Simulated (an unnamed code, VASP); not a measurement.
Two plane-wave programs on Ta2N

INCAR

```
SYSTEM = Ta2N
  PREC = Accurate
  ENCUT = 520
  EDIFF = 1E-6
  ISMEAR = 0
  SIGMA = 0.15
  LREAL = .False.
  LASPH = .True.
  NELM = 100
  ALGO = Normal
  ISIF = 2
  LWAVE = .False.
  LCHARG = .True.
  GGA = CA
  LELF = .True.
  LVHAR = .True.
  NBANDS = 50
```

File KPOINTS:

```
regular mesh
0
Gamma
  9 9 8
  0 0 0
```

POSCAR

```
Ta2N
1.0
    5.1609728685      0.0000000000      0.0000000000
   -2.5804864342      4.4695336123      0.0000000000
    0.0000000000      0.0000000000      5.0128529472
Ta N
6 3
Direct
    0.7147405334      0.7147405334      0.7526041962
    0.0000000000      0.2852594666      0.7526041962
    0.2852594666      0.0000000000      0.7526041962
    0.2852594666      0.2852594666      0.2473958038
    0.0000000000      0.7147405334      0.2473958038
    0.7147405334      0.0000000000      0.2473958038
    0.6666666667      0.3333333333      0.5000000000
    0.3333333333      0.6666666667      0.5000000000
    0.0000000000      0.0000000000      0.0000000000
```

Input for the unnamed code:

```yaml
crystal:
  lattice:
    - [5.1609728685, 0.0, 0.0]
    - [-2.5804864342, 4.4695336123, 0.0]
    - [0.0, 0.0, 5.0128529472]
  atoms:
    - { symbol: Ta, position: [0.7147405334, 0.7147405334, 0.7526041962] }
    - { symbol: Ta, position: [0.0, 0.2852594666, 0.7526041962] }
    - { symbol: Ta, position: [0.2852594666, 0.0, 0.7526041962] }
    - { symbol: Ta, position: [0.2852594666, 0.2852594666, 0.2473958038] }
    - { symbol: Ta, position: [0.0, 0.7147405334, 0.2473958038] }
    - { symbol: Ta, position: [0.7147405334, 0.0, 0.2473958038] }
    - { symbol: "N", position: [0.6666666667, 0.3333333333, 0.5] }
    - { symbol: "N", position: [0.3333333333, 0.6666666667, 0.5] }
    - { symbol: "N", position: [0.0, 0.0, 0.0] }
basis:
  ecutwfc: 520.0
kpoints:
  mp_grid: { grid: [9, 9, 8] }
hamiltonian:
  xc: lda
  pseudopotentials: { kind: paw, paw: { folder: soft_1 } }
scf:
  occupations: { method: gaussian, width: 0.15 }
output:
  forces: true
  stress: true
  eigenvalues: true
```

Alike in both runs: task single point; functional LDA; k mesh 9 × 9 × 8; occupations gaussian, width 0.15 eV; no spin polarisation.

|  | VASP | unnamed code |
| --- | --- | --- |
| version | VASP 6.6.1 | unnamed code |
| potentials or method | VASP PAW LDA potentials, release 64 (Ta_pv, N), cutoff 520 eV | scalar-relativistic, plane waves, PAW |
| valence electrons in the cell | 81 | 93 |

```csv
,VASP,unnamed code,unnamed code less VASP
gap on the k mesh at the Fermi level (eV),none,none,-
rms of the force components (eV/Å),4.862,4.809,-0.0524
```

LDA's correlation is that of Perdew and Zunger in VASP and of Perdew and Wang (1992) in the unnamed code. Atom by atom the forces differ by 0.052 eV/Å (rms over components). A gap of «none» marks a metal or a gap that the smearing closes. VASP's potentials hold 81 valence electrons a cell and the unnamed code's 93, so a difference there can come from the potentials and not from the codes.

Neither program's run includes spin-orbit coupling.

Cost of the runs:

|  | unnamed code | VASP |
| --- | --- | --- |
| wall time | 9.1 s | not given |
| run on | 4 threads | 1 core |
| processor | AMD EPYC 7R43 (Zen 3) | Intel Xeon Platinum 8488C (Sapphire Rapids) |
| launch command | `dft run input.yaml --threads 4 --pin off --max-ram 8192MiB --backend cpu --events-out ev --progress --plain --runs-dir out` | `mpirun -np 1 vasp_std > vasp.out` |

Each run was timed once on a shared host, so it is rough. A time includes anything else that the run computed. The unnamed code was a development build.
